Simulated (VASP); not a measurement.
A run of VASP 6.6.1:

The input INCAR:

```
ALGO = Normal ; EDIFF = 1E-6
ENCUT = 500 ; GGA = PE
GGA_COMPAT = False ; ISIF = 2
ISMEAR = 0 ; IVDW = 12
LASPH = True ; LCHARG = False
LREAL = False ; LWAVE = False
NBANDS = 22 ; NELM = 120
PREC = Accurate ; SIGMA = 0.15
```

Contents of KPOINTS:

```
k-points
0
Gamma
  8 8 8
```

Contents of POSCAR:

```
InSb3
1.0
    4.7333130259      0.0000000000      0.0000000000
    0.0000000000      4.7333130259      0.0000000000
    0.0000000000      0.0000000000      4.7333130259
In Sb
1 3
Direct
    0.0106610934     -0.0133821738      0.0072188239
    0.4967518187     -0.0070425177      0.5167854383
    0.0071831489      0.5094041617      0.4941768553
    0.4854039390      0.5110205298     -0.0181811175
```

Potentials or basis: VASP PAW PBE potentials, release 64 (In_d, Sb).

The run is started by

```console
$ cat potpaw_PBE.64/In_d/POTCAR potpaw_PBE.64/Sb/POTCAR > POTCAR
$ mpirun -np 1 vasp_std > vasp.out
```

Hardware: 1 thread of Oxide Virtual Turin-like Processor, with other jobs on the host.

Problem. Estimate the wall time of this run.

Solution. It took 4.5 min on 1 thread of Oxide Virtual Turin-like Processor, on a shared host, peak memory 0.59 GiB. Counts: scf iterations 10, k points 260.
